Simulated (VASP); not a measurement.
# Cd15S16 (a cell with a defect) in VASP: notebook, part 2 of 2

VASP 6.6.1. Earlier steps stand in the parts before.

### 3 Single point, PBE, collinear spin

INCAR

```
PREC     = Accurate       # precision mode
ENCUT    = 400            # plane-wave cutoff, eV
EDIFF    = 1E-6           # SCF threshold, eV
ISMEAR   = -1             # smearing method
SIGMA    = 0.01           # smearing width, eV
LREAL    = Auto         
LASPH    = T              # aspherical terms in the spheres
NELM     = 200            # most SCF steps
ALGO     = Normal         # electronic algorithm
ISIF     = 2              # what is computed and relaxed
LWAVE    = F              # write WAVECAR
LCHARG   = F              # write CHGCAR
ISPIN    = 2              # spin polarisation
MAGMOM   = 0 0 0 0 0.01 0 0 0 0.01 0 0 0.01 0 0 0 0.05 0.19 0.02 0.01 0.02 0.18 0.02 0.01 0.02 0.14 0.01 0.01 0.02 0.05 0.01 0 # initial moments
LORBIT   = 11             # projections on sites
NUPDOWN  = 1.0            # fixed moment
GGA      = PE             # functional
NELECT   = 277.0        
NBANDS   = 163            # bands
GGA_COMPAT= F
```

KPOINTS

```
Automatic mesh
0
Gamma
  1 1 1
```

POSCAR

```
Cd15S16
1.0
    8.3277842500     -0.0000000600      0.0000000000
   -4.1638920700      7.2120727400      0.0000000000
    0.0000000000      0.0000000000     13.5350132800
Cd S
15 16
Direct
    0.6431972869      0.3218651136      0.4953298259
    0.1662555601      0.3348917699      0.0107782359
    0.3329211672      0.1663898441      0.7566882071
    0.1763727297      0.3221381420      0.4959211255
    0.3306718408      0.6655535995      0.2535668726
    0.1662932235      0.8315631229      0.0107599674
    0.3308128820      0.6653792050      0.7509140468
    0.1764090105      0.8548225435      0.4960273520
    0.8373711146      0.1765195664      0.2521430867
    0.6689209722      0.3344680042      0.0123571175
    0.8340867326      0.1695612624      0.7512955847
    0.8375130685      0.6610734610      0.2520698511
    0.6677323272      0.8339487730      0.0035566946
    0.8338733733      0.6646262890      0.7513712369
    0.6676304211      0.8339939161      0.5007643054
    0.3313284246      0.1659038232      0.4095154455
    0.1685376524      0.3350202044      0.1933753025
    0.3332289103      0.1666939570      0.9415797843
    0.1677610262      0.3317616566      0.6840579169
    0.3330964132      0.6668194556      0.4404318907
    0.1686922035      0.8340930512      0.1933691577
    0.3329139795      0.6665402727      0.9366572341
    0.1675668336      0.8358360099      0.6841233471
    0.8332619347      0.1678575974      0.4393880129
    0.6586654693      0.3294272361      0.1947147818
    0.8341681566      0.1688468125      0.9370513240
    0.6629514567      0.3315567536      0.6835881069
    0.8333238698      0.6658720456      0.4393256736
    0.6696356327      0.8349216248      0.1885396844
    0.8341397882      0.6654161318      0.9371196108
    0.6671367037      0.8336805233      0.6878152613
```

Potentials or basis: VASP PAW PBE potentials, release 64 (Cd, S).

Run with:

```sh
> cat potpaw_PBE.64/Cd/POTCAR potpaw_PBE.64/S/POTCAR > POTCAR
> mpirun -np 1 vasp_gam > vasp.out
```

OUTCAR:

```text
PREC = Accurate
   ENCUT = 400
   EDIFF = 1E-6
   ISMEAR = -1
   LREAL = Auto
   LASPH = T
   NELM = 200
   ISIF = 2
   ISPIN = 2
   LORBIT = 11
   NUPDOWN = 1.0
   GGA = PE
   NELECT = 277.0

 ion  position               nearest neighbor table
   1  0.643  0.322  0.495-  16 2.53  27 2.55  28 2.60  24 2.60
   2  0.166  0.335  0.011-  17 2.47  18 2.59  22 2.59  26 2.59
   3  0.333  0.166  0.757-  18 2.50  27 2.58  23 2.58  19 2.58
   4  0.176  0.322  0.496-  16 2.53  19 2.55  24 2.59  20 2.60
   5  0.331  0.666  0.254-  21 2.52  17 2.52  20 2.53  29 2.60
   6  0.166  0.832  0.011-  21 2.47  18 2.59  22 2.59  30 2.59
   7  0.331  0.665  0.751-  22 2.51  19 2.57  23 2.57  31 2.57
   8  0.176  0.855  0.496-  16 2.53  23 2.55  28 2.59  20 2.60
   9  0.837  0.177  0.252-  25 2.52  17 2.52  24 2.54  29 2.61
  10  0.669  0.334  0.012-  25 2.47  26 2.59  30 2.59  18 2.60
  11  0.834  0.170  0.751-  26 2.51  31 2.57  27 2.57  19 2.57
  12  0.838  0.661  0.252-  25 2.52  21 2.52  28 2.54  29 2.61
  13  0.668  0.834  0.004-  29 2.50  30 2.58  26 2.58  22 2.58
  14  0.834  0.665  0.751-  30 2.51  31 2.57  27 2.57  23 2.57
  15  0.668  0.834  0.501-  31 2.53  28 2.55  20 2.55  24 2.55
  16  0.331  0.166  0.410-   8 2.53   4 2.53   1 2.53
[... 578 lines left out ...]
 -----------------------------------------------------------------------------
  energy-cutoff  :      400.00
  volume of cell :      812.92
      direct lattice vectors                 reciprocal lattice vectors
     8.327784250 -0.000000060  0.000000000     0.120079961  0.069328196  0.000000000
    -4.163892070  7.212072740  0.000000000     0.000000001  0.138656395  0.000000000
     0.000000000  0.000000000 13.535013280     0.000000000  0.000000000  0.073882454

 POSITION                                       TOTAL-FORCE (eV/Angst)
 -----------------------------------------------------------------------------------
      4.01620      2.32131      6.70430        -0.006611     -0.002872     -0.001490
     -0.00991      2.41526      0.14588        -0.001097      0.001841     -0.014419
      2.07967      1.20002     10.24178        -0.000838      0.000024      0.001766
      0.12745      2.32328      6.71230         0.007677     -0.003058      0.005827
     -0.01753      4.80002      3.43203         0.005984      0.004259     -0.002933
     -2.07769      5.99729      0.14564         0.001034     -0.003371     -0.011750
[... 23 lines left out ...]
      4.17582      4.79903     12.68393         0.001164     -0.001921      0.001325
      2.08441      6.01256      9.30959        -0.002037     -0.000729     -0.002328
 -----------------------------------------------------------------------------------
    total drift:                                0.002312      0.005489     -0.006992

  FREE ENERGIE OF THE ION-ELECTRON SYSTEM (eV)
  ---------------------------------------------------
  free  energy   TOTEN  =       -86.2129303376 eV

  energy  without entropy=      -86.2001046454  energy(sigma->0) =      -86.20651749

 total charge

# of ion       s       p       d       tot
------------------------------------------
    1        0.409   0.303   9.563  10.275
    2        0.411   0.310   9.562  10.283
    3        0.407   0.313   9.564  10.284
    4        0.410   0.304   9.563  10.277
    5        0.411   0.325   9.558  10.294
    6        0.411   0.310   9.562  10.283
[... 23 lines left out ...]
   30        1.305   2.440   0.000   3.745
   31        1.303   2.448   0.000   3.751
--------------------------------------------------
tot         27.101  43.500 143.443 214.044

 magnetization (x)

# of ion       s       p       d       tot
------------------------------------------
    1       -0.001   0.000   0.003   0.003
    2       -0.002  -0.001   0.005   0.002
    3       -0.000  -0.000   0.001   0.001
    4       -0.001   0.001   0.004   0.004
    5       -0.004   0.001   0.013   0.010
    6       -0.002  -0.001   0.005   0.002
[... 23 lines left out ...]
   30        0.000   0.010   0.000   0.010
   31       -0.000   0.001   0.000   0.001
--------------------------------------------------
tot         -0.001   0.598   0.069   0.666
```

stdout:

```text
POSCAR found type information on POSCAR CdS
 POSCAR found :  2 types and      31 ions
 scaLAPACK will be used
 LDA part: xc-table for (Slater+PW92), standard interpolation
 POSCAR, INCAR and KPOINTS ok, starting setup
 FFT: planning ... GRIDC
 FFT: planning ... GRID_SOFT
 FFT: planning ... GRID
 WAVECAR not read
 entering main loop
 the old and the new charge density differ
 old charge density:   276.00000 new  277.00000
    0.296E+01
```

Wall time 6.9 min (1 thread of Oxide Virtual Turin-like, shared host); peak memory 0.72 GiB.

What came out:

| Property | Result |
| --- | --- |
| Free energy | -86.2129 eV |
| Largest force | 0.050 eV/Å |
| Net moment | 1.00 μB per cell |
| Site moments | Cd +0.00, +0.01 (each value once); S +0.04, +0.15, +0.02, +0.01, +0.12, +0.00 (each value once) μB |
| Valence electrons inside the program's atomic spheres | Cd 10.28, 10.29 (each value once); S 3.70, 3.71, 3.74, 3.75 (each value once) |

Forces in eV/Å, atoms in the order of the input:
```
Cd  -0.007 -0.003 -0.001
Cd  -0.001  0.002 -0.014
Cd  -0.001  0.000  0.002
Cd   0.008 -0.003  0.006
Cd   0.006  0.004 -0.003
Cd   0.001 -0.003 -0.012
Cd   0.001  0.001 -0.007
Cd   0.000  0.007  0.004
Cd  -0.005 -0.002 -0.007
Cd   0.009  0.006  0.001
Cd   0.005  0.003 -0.003
Cd  -0.004 -0.003 -0.007
Cd   0.001  0.001 -0.006
Cd   0.006  0.002 -0.003
Cd   0.001  0.001  0.003
S   -0.003 -0.002 -0.050
S    0.034 -0.018  0.025
S   -0.006 -0.002  0.007
S   -0.006  0.004 -0.004
S   -0.003 -0.002 -0.001
S    0.002  0.037  0.024
S   -0.006 -0.004  0.006
S    0.001 -0.005 -0.003
S   -0.001  0.006  0.004
S   -0.035 -0.020  0.017
S   -0.001  0.003  0.002
S    0.002  0.000 -0.003
S    0.006 -0.005  0.005
S   -0.003 -0.002  0.020
S    0.001 -0.002  0.001
S   -0.002 -0.001 -0.002
```

Caveat: the k points lie up to 0.87 Å⁻¹ apart, too coarse for converged energies, forces and pressures; the cell carries a net charge on a neutralising background, which shifts energy and pressure; the total moment is fixed, so each spin has its own Fermi level and the state may be an excited one.
